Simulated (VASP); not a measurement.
Wanted: the native input for a VASP 6.6.1 run.

* Task: single point
* Functional: LDA
* Potentials or basis: VASP PAW LDA potentials, release 64 (Hf_pv, O)
* Cutoff: 600 eV
* k mesh: 8 × 8 × 8
* Occupations: gaussian, width 0.02 eV
* Spin: no spin polarisation
* Dipole correction: no
* Further INCAR settings: ALGO = Normal; EDIFF = 1e-06; NBANDS = 18

The structure of HfO2 lies in POSCAR:

```
HfO2
1.0
    0.0000000000      2.5008846584      2.5008846584
    2.5008846584      0.0000000000      2.5008846584
    2.5008846584      2.5008846584      0.0000000000
Hf O
1 2
Direct
    0.0000000000      0.0000000000      0.0000000000
    0.2500000000      0.2500000000      0.2500000000
    0.7500000000      0.7500000000      0.7500000000
```

These files were run (other wordings do the same):

INCAR

```
SYSTEM = HfO2
PREC = Accurate ; ENCUT = 600
EDIFF = 1E-6 ; ISMEAR = 0
SIGMA = 0.02 ; LREAL = .FALSE.
LASPH = .TRUE. ; NELM = 120
ALGO = Normal ; ISIF = 2
LWAVE = .FALSE. ; LCHARG = .TRUE.
LELF = .TRUE. ; LVHAR = .TRUE.
NBANDS = 18 ; GGA_COMPAT = .FALSE.
```

KPOINTS

```
Automatic mesh
0
G
  8 8 8
  0 0 0
```

Potentials or basis: VASP PAW LDA potentials, release 64 (Hf_pv, O).

Run with:

```bash
$ cat potpaw_LDA.64/Hf_pv/POTCAR potpaw_LDA.64/O/POTCAR > POTCAR
$ mpirun -np 1 vasp_std > vasp.out
```

Results of the run:

```yaml
Pressure: -3.6 GPa
Band_gap_on_the_k_mesh: 3.70 eV
```

Caveat: the cell stands under tension; spin-orbit coupling is left out, which moves the levels of the heavy elements.

Wall time 24 s on 1 thread of Intel Xeon 8481C, with other jobs on the host, peak memory 0.15 GiB.
